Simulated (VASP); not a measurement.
A run of VASP 6.6.1:

The input INCAR:

```
SYSTEM = Cd16Se15
PREC     = Accurate       ! precision mode
ENCUT    = 520            ! plane-wave cutoff, eV
EDIFF    = 1E-7           ! SCF threshold, eV
ISMEAR   = -1             ! smearing method
SIGMA    = 0.01           ! smearing width, eV
LREAL    = Auto         
LASPH    = .True.         ! aspherical terms in the spheres
NELM     = 100            ! most SCF steps
ALGO     = Normal         ! electronic algorithm
ISIF     = 2              ! what is computed and relaxed
LWAVE    = .False.        ! write WAVECAR
LCHARG   = .False.        ! write CHGCAR
GGA      = PE             ! functional
IBRION   = 2              ! ionic algorithm
NSW      = 60             ! ionic steps
EDIFFG   = -0.03          ! ionic threshold
NELECT   = 280.0        
LUSENCCL = .False.
```

File KPOINTS:

```
regular mesh
0
Gamma
  3 3 2
  0 0 0
```

The input POSCAR:

```
Cd16Se15
1.0
    8.6000000000      0.0000000000      0.0000000000
   -4.3000000000      7.4478184726      0.0000000000
    0.0000000000      0.0000000000     14.0400000000
Cd Se
16 15
Direct
    0.1666666666      0.3333333334      0.0000000000
    0.1666666666      0.3333333334      0.5000000000
    0.1666666666      0.8333333334      0.0000000000
    0.1666666666      0.8333333334      0.5000000000
    0.6666666666      0.3333333334      0.0000000000
    0.6666666666      0.3333333334      0.5000000000
    0.6666666666      0.8333333334      0.0000000000
    0.6666666666      0.8333333334      0.5000000000
    0.3333333334      0.1666666666      0.2500000000
    0.3333333334      0.1666666666      0.7500000000
    0.3333333334      0.6666666666      0.2500000000
    0.3333333334      0.6666666666      0.7500000000
    0.8333333334      0.1666666666      0.2500000000
    0.8333333334      0.1666666666      0.7500000000
    0.8333333334      0.6666666666      0.2500000000
    0.8333333334      0.6666666666      0.7500000000
    0.1666666666      0.3333333334      0.6925000000
    0.1666666666      0.8333333334      0.1925000000
    0.1666666666      0.8333333334      0.6925000000
    0.6666666666      0.3333333334      0.1925000000
    0.6666666666      0.3333333334      0.6925000000
    0.6666666666      0.8333333334      0.1925000000
    0.6666666666      0.8333333334      0.6925000000
    0.3333333334      0.1666666666      0.4425000000
    0.3333333334      0.1666666666      0.9425000000
    0.3333333334      0.6666666666      0.4425000000
    0.3333333334      0.6666666666      0.9425000000
    0.8333333334      0.1666666666      0.4425000000
    0.8333333334      0.1666666666      0.9425000000
    0.8333333334      0.6666666666      0.4425000000
    0.8333333334      0.6666666666      0.9425000000
```

Potentials or basis: VASP PAW PBE potentials, release 64 (Cd, Se).

Command:

```console
$ cat potpaw_PBE.64/Cd/POTCAR potpaw_PBE.64/Se/POTCAR > POTCAR
$ mpirun -np 1 vasp_std > vasp.out
```

Hardware: 1 × NVIDIA H100 80GB with 1 thread of AMD EPYC 7R13 Processor (Zen 3) (shared host).

How long does it take, and how much memory?

Run time: 45 min on 1 × NVIDIA H100 80GB with 1 thread of AMD EPYC 7R13 Processor (Zen 3), on a shared host, peak memory 2 GiB. Counts: scf iterations 217, k points 6, ion steps 20.
